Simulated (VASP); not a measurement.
# BaTiO3 (R3m) in VASP: single point with PBE

Aim: the single point of BaTiO3 with PBE.

Everything below comes from runs of VASP 6.6.1. Logs are shortened: lines on timing, memory, paths and dates and some standing lists are left out, and cuts for length are marked.

## Step 1: The cell of the first run

It takes space group R3m (No. 160, trigonal). Conventional cell: a = 5.684 Å, b = 5.684 Å, c = 6.962 Å, α = 90.00°, β = 90.00°, γ = 120.00°. Within 3.7 Å of Ba (site symmetry 3m) lie 12 O at 2.84 Å and 8 Ti at 3.41 to 3.56 Å. Within 2.6 Å of Ti (site symmetry 3m) lie 6 O at 1.97 to 2.05 Å. Within 2.6 Å of O (site symmetry m) lie 2 Ti at 1.97 to 2.05 Å.

## Step 2: Single point, PBE (atom 2 (Ti) moved +0.075 Å along Cartesian [1 1 1])

INCAR reads:

```
SYSTEM = BaTiO3
ALGO = Normal
EDIFF = 1E-7
ENCUT = 520
GGA = PE
ISIF = 2
ISMEAR = 0
LASPH = .True.
LCHARG = .False.
LREAL = .False.
LWAVE = .False.
NBANDS = 28
NELM = 100
PREC = Accurate
SIGMA = 0.05
```

KPOINTS reads:

```
k-points
0
Gamma
  8 8 8
  0 0 0
```

POSCAR reads:

```
BaTiO3
1.0
    4.0192318613      0.0000000000      0.0000000000
    0.0000000000      4.0192318613      0.0000000000
    0.0000000000      0.0000000000      4.0192813205
Ba Ti O
1 1 3
Direct
    0.0000000000      0.0000000000      0.0000000000
    0.5107735188      0.5107735188      0.5107733863
    0.5000000000      0.5000000000      0.0000000000
    0.5000000000      0.0000000000      0.5000000000
    0.0000000000      0.5000000000      0.5000000000
```

Potentials or basis: VASP PAW PBE potentials, release 64 (Ba_sv, Ti_sv, O).

Run with:

```
> cat potpaw_PBE.64/Ba_sv/POTCAR potpaw_PBE.64/Ti_sv/POTCAR potpaw_PBE.64/O/POTCAR > POTCAR
> mpirun -np 1 vasp_std > vasp.out
```

OUTCAR:

```text
SYSTEM = BaTiO3
   EDIFF = 1E-7
   ENCUT = 520
   GGA = PE
   ISIF = 2
   ISMEAR = 0
   LASPH = .True.
   LREAL = .False.
   NELM = 100
   PREC = Accurate

 ion  position               nearest neighbor table
   1  0.000  0.000  0.000-   3 2.84   3 2.84   3 2.84   3 2.84   5 2.84   4 2.84   5 2.84   5 2.84
                             5 2.84   4 2.84   4 2.84   4 2.84   2 3.41   2 3.46   2 3.46   2 3.46
   2  0.511  0.511  0.511-   4 1.97   5 1.97   3 1.97   4 2.05   5 2.05   3 2.05   1 3.41   1 3.46
                             1 3.46   1 3.46   1 3.51   1 3.51   1 3.51   1 3.56
   3  0.500  0.500  0.000-   2 1.97   2 2.05   1 2.84   1 2.84   1 2.84   1 2.84
   4  0.500  0.000  0.500-   2 1.97   2 2.05   1 2.84   1 2.84   1 2.84   1 2.84
   5  0.000  0.500  0.500-   2 1.97   2 2.05   1 2.84   1 2.84   1 2.84   1 2.84

  LATTYP: Found a simple tetragonal cell.
 ALAT       =     4.0192318613
 C/A-ratio  =     1.0000123056

  Lattice vectors:

 A1 = (   4.0192318613,   0.0000000000,   0.0000000000)
 A2 = (   0.0000000000,   4.0192318613,   0.0000000000)
 A3 = (   0.0000000000,   0.0000000000,   4.0192813205)

Analysis of symmetry for initial positions (statically):
=====================================================================
 Subroutine PRICEL returns:
 Original cell was already a primitive cell.

 Routine SETGRP: Setting up the symmetry group for a
 simple tetragonal supercell.

 Subroutine GETGRP returns: Found  2 space group operations
 (whereof  2 operations were pure point group operations)
 out of a pool of 16 trial point group operations.

The static configuration has the point symmetry C_1h.

Analysis of symmetry for dynamics (positions and initial velocities):
=====================================================================
 Subroutine PRICEL returns:
 Original cell was already a primitive cell.

 Routine SETGRP: Setting up the symmetry group for a
 simple tetragonal supercell.

 Subroutine GETGRP returns: Found  2 space group operations
 (whereof  2 operations were pure point group operations)
 out of a pool of 16 trial point group operations.

The dynamic configuration has the point symmetry C_1h.

 Subroutine INISYM returns: Found  2 space group operations
 (whereof  2 operations are pure point group operations),
 and found     1 'primitive' translations

----------------------------------------------------------------------------------------

                                     Primitive cell

  volume of cell :      64.9284

  direct lattice vectors                    reciprocal lattice vectors
     4.019231861  0.000000000  0.000000000     0.248803760  0.000000000  0.000000000
     0.000000000  4.019231861  0.000000000     0.000000000  0.248803760  0.000000000
     0.000000000  0.000000000  4.019281321     0.000000000  0.000000000  0.248800698

  length of vectors
     4.019231861  4.019231861  4.019281321     0.248803760  0.248803760  0.248800698

  position of ions in fractional coordinates (direct lattice)
     0.000000000  0.000000000  0.000000000
     0.510773519  0.510773519  0.510773386
     0.500000000  0.500000000  0.000000000
     0.500000000  0.000000000  0.500000000
     0.000000000  0.500000000  0.500000000

  ion indices of the primitive-cell ions
   primitive index   ion index
                 1           1
                 2           2
                 3           3
                 4           4
                 5           5

----------------------------------------------------------------------------------------

 KPOINTS: k-points

Automatic generation of k-mesh.
 Grid dimensions read from file:
 generate k-points for:    8    8    8

 Generating k-lattice:

  Cartesian coordinates                     Fractional coordinates (reciprocal lattice)
     0.031100470  0.000000000  0.000000000     0.125000000  0.000000000  0.000000000
     0.000000000  0.031100470  0.000000000     0.000000000  0.125000000  0.000000000
     0.000000000  0.000000000  0.031100087     0.000000000  0.000000000  0.125000000

  Length of vectors
     0.031100470  0.031100470  0.031100087

  Shift w.r.t. Gamma in fractional coordinates (k-lattice)
     0.000000000  0.000000000  0.000000000

 Subroutine IBZKPT returns following result:
 ===========================================

 Found    150 irreducible k-points:

 Following reciprocal coordinates:
            Coordinates               Weight
  0.000000  0.000000  0.000000      1.000000
  0.125000  0.000000  0.000000      4.000000
  0.250000  0.000000  0.000000      4.000000
  0.375000  0.000000  0.000000      4.000000
  0.500000  0.000000  0.000000      2.000000
  0.125000  0.125000  0.000000      2.000000
[... 16 lines left out ...]
  0.125000  0.000000  0.125000      4.000000
 -0.125000  0.000000  0.125000      4.000000
 [... further k-points ...]
   k-points           NKPTS =    150   k-points in BZ     NKDIM =    150   number of bands    NBANDS=     28
   number of dos      NEDOS =    301   number of ions     NIONS =      5
   total plane-waves  NPLWV =  27000
   dimension x,y,z NGX =    30 NGY =   30 NGZ =   30
   dimension x,y,z NGXF=    60 NGYF=   60 NGZF=   60
   ions per type =               1   1   3
   NGX,Y,Z   is equivalent  to a cutoff of  12.41, 12.41, 12.41 a.u.
   NGXF,Y,Z  is equivalent  to a cutoff of  24.82, 24.82, 24.82 a.u.
 SYSTEM =  BaTiO3
   PREC   = accura    normal or accurate (medium, high low for compatibility)
   ISTART =      0    job   : 0-new  1-cont  2-samecut
   ICHARG =      2    charge: 1-file 2-atom 10-const
   ISPIN  =      1    spin polarized calculation?
   LNONCOLLINEAR =      F non collinear calculations
   LSORBIT =      F    spin-orbit coupling
   LASPH  =      T    aspherical Exc in radial PAW
   ENCUT  =  520.0 eV  38.22 Ry    6.18 a.u.   7.47  7.47  7.47*2*pi/ulx,y,z
   NELM   =    100;   NELMIN=  2; NELMDL= -5     # of ELM steps
   EDIFF  = 0.1E-06   stopping-criterion for ELM
   LREAL  =      F    real-space projection
   EDIFFG = 0.1E-05   stopping-criterion for IOM
   NSW    =      0    number of steps for IOM
   IBRION =     -1    ionic relax: 0-MD 1-quasi-New 2-CG
   NFREE  =      0    steps in history (QN), initial steepest desc. (CG)
   ISIF   =      2    stress and relaxation
   ISYM   =      2    0-nonsym 1-usesym 2-fastsym
   POTIM  = 0.5000    time-step for ionic-motion
   TEBEG  =    0.0;   TEEND  =   0.0 temperature during run
   PSTRESS=    0.0 pullay stress
   NELECT =      40.0000    total number of electrons
   NUPDOWN=      -1.0000    fix difference up-down
   EMIN   =  10.00;   EMAX   =-10.00  energy-range for DOS
   EFERMI =   0.00;   METHOD = LEGACY
   ISMEAR =     0;   SIGMA  =   0.05  broadening in eV -4-tet -1-fermi 0-gaus
   EFERMI_NEDOS =   21; number of points for ismear=-14 and -15
   IALGO  =     38    algorithm
   IMIX   =      4    mixing-type and parameters
     AMIX     =   0.40;   BMIX     =  1.00
     AMIX_MAG =   1.60;   BMIX_MAG =  1.00
  volume/ion in A,a.u.               =      12.99        87.63
  Fermi-wavevector in a.u.,A,eV,Ry     =   1.392996  2.632381 26.401274  1.940439
  Thomas-Fermi vector in A             =   2.516685
   LORBIT       =      0    0 simple, 1 ext, 2 COOP (PROOUT), +10 PAW based schemes
   GGA     = PE    functional components
   LHFCALC =     F    Hartree Fock is set to
   AEXX    =    0.0000 exact exchange contribution
   IVDW    =     0    specifies the selected vdW correction
   LEPSILON=     F    determine dielectric tensor
   LRPA    =     F    only Hartree local field effects (RPA)
 non-spin polarized calculation
 Gauss-broadening in eV      SIGMA  =   0.05
  energy-cutoff  :      520.00
  volume of cell :       64.93
 maximum number of plane-waves:      1775
 NGX is ok and might be reduce to    30

 number of electron      39.9999980 magnetization

 Free energy of the ion-electron system (eV)
  ---------------------------------------------------
  ext. energy  EPLUGINS =         0.00000000
  ---------------------------------------------------
  free energy    TOTEN  =       -39.98410392 eV

  energy without entropy =      -39.98410392  energy(sigma->0) =      -39.98410392

 E-fermi :   3.9821     XC(G=0): -11.1925

 val. band max:        3.7308432683   @ k =   0.5000   0.5000   0.5000
 cond. band min:       5.5382426121   @ k =   0.0000   0.0000   0.0000
 fundamental gap:      1.8073993438
 Fermi energy:         3.9820667554

 k-point     1 :       0.0000    0.0000    0.0000
  band No.  band energies     occupation
      1     -52.9167      2.00000
      2     -29.1268      2.00000
      3     -29.1253      2.00000
      4     -29.1253      2.00000
      5     -21.1120      2.00000
      6     -13.1260      2.00000
[... 20 lines left out ...]
     27       8.7661      0.00000
     28      10.9765      0.00000

 k-point     2 :       0.1250    0.0000    0.0000
  band No.  band energies     occupation
      1     -52.9166      2.00000
      2     -29.1332      2.00000
      3     -29.1260      2.00000
      4     -29.1251      2.00000
      5     -21.0961      2.00000
      6     -13.1322      2.00000
[... 20 lines left out ...]
     27       9.0693      0.00000
     28      11.3492      0.00000

 k-point     3 :       0.2500    0.0000    0.0000
  band No.  band energies     occupation
      1     -52.9162      2.00000
      2     -29.1505      2.00000
      3     -29.1254      2.00000
      4     -29.1244      2.00000
      5     -21.0570      2.00000
      6     -13.1891      2.00000
[... 20 lines left out ...]
     27       9.8673      0.00000
     28      12.0464      0.00000

 k-point     4 :       0.3750    0.0000    0.0000
  band No.  band energies     occupation
      1     -52.9159      2.00000
      2     -29.1678      2.00000
      3     -29.1247      2.00000
      4     -29.1238      2.00000
      5     -21.0172      2.00000
      6     -13.2857      2.00000
[... 578 lines left out ...]
     27       9.0694      0.00000
     28      11.3492      0.00000

 k-point    23 :       0.1250    0.0000    0.1250
  band No.  band energies     occupation
      1     -52.9164      2.00000
      2     -29.1335      2.00000
      3     -29.1321      2.00000
      4     -29.1253      2.00000
      5     -21.0809      2.00000
      6     -13.1247      2.00000
[... 20 lines left out ...]
     27       9.3654      0.00000
     28      11.5796      0.00000

 k-point    24 :      -0.1250    0.0000    0.1250
  band No.  band energies     occupation
      1     -52.9164      2.00000
      2     -29.1333      2.00000
      3     -29.1324      2.00000
      4     -29.1253      2.00000
      5     -21.0809      2.00000
      6     -13.1248      2.00000
[... 20 lines left out ...]
     27       9.3654      0.00000
     28      11.5813      0.00000

 [... further k-points ...]
[... 5 lines left out ...]
  --------------------------------------------------------------------------------------
  -------------------------------------------------------------------------------------
  Total        0.8115847      0.8115847      0.8106556      0.0434431      0.0434466      0.0434467
  in kB       20.0267231     20.0267231     20.0037970      1.0720040      1.0720924      1.0720934
  external PRESSURE =      20.0190810 kB  Pullay stress =       0.0000000 kB

 VOLUME and BASIS-vectors are now :
 -----------------------------------------------------------------------------
  energy-cutoff  :      520.00
  volume of cell :       64.93
      direct lattice vectors                 reciprocal lattice vectors
     4.019231861  0.000000000  0.000000000     0.248803760  0.000000000  0.000000000
     0.000000000  4.019231861  0.000000000     0.000000000  0.248803760  0.000000000
     0.000000000  0.000000000  4.019281321     0.000000000  0.000000000  0.248800698

 POSITION                                       TOTAL-FORCE (eV/Angst)
 -----------------------------------------------------------------------------------
      0.00000      0.00000      0.00000         0.145188      0.145188      0.145188
      2.05292      2.05292      2.05294         0.023236      0.023236      0.023283
      2.00962      2.00962      0.00000         0.031597      0.031597     -0.231652
      2.00962      0.00000      2.00964         0.031589     -0.231610      0.031591
      0.00000      2.00962      2.00964        -0.231610      0.031589      0.031591
 -----------------------------------------------------------------------------------
    total drift:                               -0.000006     -0.000006      0.000013

  FREE ENERGIE OF THE ION-ELECTRON SYSTEM (eV)
  ---------------------------------------------------
  free  energy   TOTEN  =       -39.9841039185 eV

  energy  without entropy=      -39.9841039185  energy(sigma->0) =      -39.98410392
```

It took 2.1 min on 1 thread of Intel Xeon 6975P-C (Granite Rapids), shared host; peak memory 0.37 GiB.

Results:

```yaml
Free_energy: -39.9841 eV
Pressure: 2.0 GPa
Largest_force: 0.251 eV/Å
Band_gap_on_the_k_mesh: 1.81 eV (least direct gap 2.01 eV)
```

Forces in eV/Å, atoms in the order of the input:
```
Ba   0.145  0.145  0.145
Ti   0.023  0.023  0.023
O    0.032  0.032 -0.232
O    0.032 -0.232  0.032
O   -0.232  0.032  0.032
```

Stress tensor (GPa, compression positive):
```
2.00 0.11 0.11
0.11 2.00 0.11
0.11 0.11 2.00
```

Caveat: the cell differs from its parent crystal (atom 2 (Ti) moved +0.075 Å along Cartesian [1 1 1]); spin-orbit coupling is left out, which moves the levels of the heavy elements.
